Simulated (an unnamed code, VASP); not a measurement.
# GaH2: VASP beside the unnamed code

Contents of INCAR:

```
SYSTEM = GaH2
ALGO = Normal ; EDIFF = 1E-7
EDIFFG = -0.0325 ; ENCUT = 600
GGA = PE ; IBRION = 2
ISIF = 3 ; ISMEAR = 0
LASPH = .True. ; LCHARG = .False.
LREAL = .False. ; LWAVE = .False.
NELM = 100 ; NSW = 90
PREC = Accurate ; SIGMA = 0.1
```

The input KPOINTS:

```
k-points
0
Gamma
  10 10 10
  0 0 0
```

POSCAR

```
GaH2
1.0
   -1.4428368459      1.4428368459      2.2666154446
    1.4428368459     -1.4428368459      2.2666154446
    1.4428368459      1.4428368459     -2.2666154446
Ga H
1 2
Direct
    0.0000000000      0.0000000000      0.0000000000
    0.2500000000      0.7500000000      0.5000000000
    0.7500000000      0.2500000000      0.5000000000
```

Input for the unnamed code:

```yaml
crystal:
  lattice:
    - [-1.4428368459, 1.4428368459, 2.2666154446]
    - [1.4428368459, -1.4428368459, 2.2666154446]
    - [1.4428368459, 1.4428368459, -2.2666154446]
  atoms:
    - { symbol: Ga, position: [0.0, 0.0, 0.0] }
    - { symbol: H, position: [0.25, 0.75, 0.5] }
    - { symbol: H, position: [0.75, 0.25, 0.5] }
basis:
  ecutwfc: 420
kpoints:
  mp_grid: { grid: [10, 10, 10] }
hamiltonian:
  xc: pbe
scf:
  occupations: { method: gaussian, width: 0.1 }
output:
  forces: true
  stress: true
  eigenvalues: true
relax:
  adjacent_minimum: "off"
  f_tol: 0.0325
  max_steps: 70
  cell: { stress_tol: 0.24 }
```

Alike in both runs: task relaxation of cell and atoms; functional PBE; k mesh 10 × 10 × 10; occupations gaussian, width 0.1 eV; no spin polarisation.

|  | VASP | unnamed code |
| --- | --- | --- |
| version | VASP 6.6.1 | unnamed code |
| potentials or method | VASP PAW PBE potentials, release 64 (Ga_d, H), cutoff 600 eV | scalar-relativistic, plane waves, PAW |
| valence electrons in the cell | 15 | 15 |

|  | VASP | unnamed code | unnamed code less VASP |
| --- | --- | --- | --- |
| gap on the k mesh at the Fermi level, each at its own relaxed structure (eV) | none | none | - |
| relaxed volume (Å³/atom) | 9.26 | 9.25 | -0.010 |
| relaxed cell length with the largest relative difference (Å) | 3.404 | 3.400 | -0.0039 |

A gap of «none» marks a metal or a gap that the smearing closes.

Noted on VASP's run: the volume moved by over 15 %.

Time and hardware:

- unnamed code: 7.8 s of wall time on 2 threads of an Arm Neoverse V2, started by `dft run input.yaml --threads 2 --pin off --max-ram 5120MiB --backend cpu --events-out ev --progress --plain --runs-dir out`.

Each run was timed once on a shared host, so it is rough. The unnamed code's time covers its whole relaxation, of 9 steps. The unnamed code was a development build.
